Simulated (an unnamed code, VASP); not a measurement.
**Mg2Sn: VASP beside the unnamed code**

File POSCAR:

```
Mg2Sn
1.0
    0.0000000000      3.4349118457      3.4349118457
    3.4349118457      0.0000000000      3.4349118457
    3.4349118457      3.4349118457      0.0000000000
Mg Sn
2 1
Direct
    0.2500000000      0.2500000000      0.2500000000
    0.7500000000      0.7500000000      0.7500000000
    0.0000000000      0.0000000000      0.0000000000
```

File INCAR.step1:

```
PREC = Accurate
ENCUT = 660
ISMEAR = 0
SIGMA = 0.05
LREAL = F
LASPH = T
NELM = 200
LNONCOLLINEAR = T
MAGMOM = 0 0 0 0 0 0 0 0 0
LSORBIT = T
GGA_COMPAT = F
NBANDS = 31
GGA = PE
ALGO = Normal
EDIFF = 1E-5
LWAVE = T
LCHARG = F
```

INCAR.step2

```
PREC = Accurate
ENCUT = 660
EDIFF = 1E-6
ISMEAR = 0
SIGMA = 0.05
LREAL = F
LASPH = T
NELM = 200
ALGO = Normal
ISIF = 2
LWAVE = F
LCHARG = F
LNONCOLLINEAR = T
MAGMOM = 0 0 0 0 0 0 0 0 0
LORBIT = 11
LSORBIT = T
GGA_COMPAT = F
LORBMOM = T
METAGGA = R2SCAN
LMIXTAU = T
NBANDS = 31
ISTART = 1
```

Contents of KPOINTS:

```
Automatic mesh
0
Gamma
  6 6 6
```

Input for the unnamed code:

```yaml
crystal:
  lattice:
    - [0.0, 3.4349118457, 3.4349118457]
    - [3.4349118457, 0.0, 3.4349118457]
    - [3.4349118457, 3.4349118457, 0.0]
  atoms:
    - { symbol: Mg, position: [0.25, 0.25, 0.25] }
    - { symbol: Mg, position: [0.75, 0.75, 0.75] }
    - { symbol: Sn, position: [0.0, 0.0, 0.0] }
basis:
  ecutwfc: 500
  ecutrho_ratio: 4
kpoints:
  mp_grid: { grid: [6, 6, 6] }
hamiltonian:
  xc: r2scan
scf:
  occupations: { method: gaussian, width: 0.05 }
output:
  forces: true
  stress: true
  eigenvalues: true
  populations: true
  topological_invariants: true
magnetization:
  noncollinear: true
  spin_orbit: true
```

Alike in both runs: task single point; functional r2SCAN; k mesh 6 × 6 × 6; occupations gaussian, width 0.05 eV; non-collinear spin, spin-orbit coupling.

|  | VASP | unnamed code |
| --- | --- | --- |
| version | VASP 6.6.1 | unnamed code |
| potentials or method | VASP PAW PBE potentials, release 64 (Mg, Sn_d) | plane waves, PAW |
| plane-wave cutoff (eV) | 660 | 500 |
| valence electrons in the cell | 18 | 34 |

```csv
,VASP,unnamed code,unnamed code less VASP
pressure (GPa),-2.2,-2.0,+0.16
```

VASP's potentials were made for PBE, not for r2SCAN. VASP's potentials hold 18 valence electrons a cell and the unnamed code's 34, so a difference there can come from the potentials and not from the codes.

Run times:

- unnamed code: 115 s of wall time on 4 threads of an Intel Xeon at 2.5 GHz (Skylake/Cascade Lake), started by `dft run input.yaml --threads 4 --pin off --max-ram 9216MiB --backend cpu --events-out ev --progress --plain --runs-dir out`.

Each run was timed once on a host shared with other jobs, which can slow it. A time includes anything else that the run computed. The unnamed code was a development build.
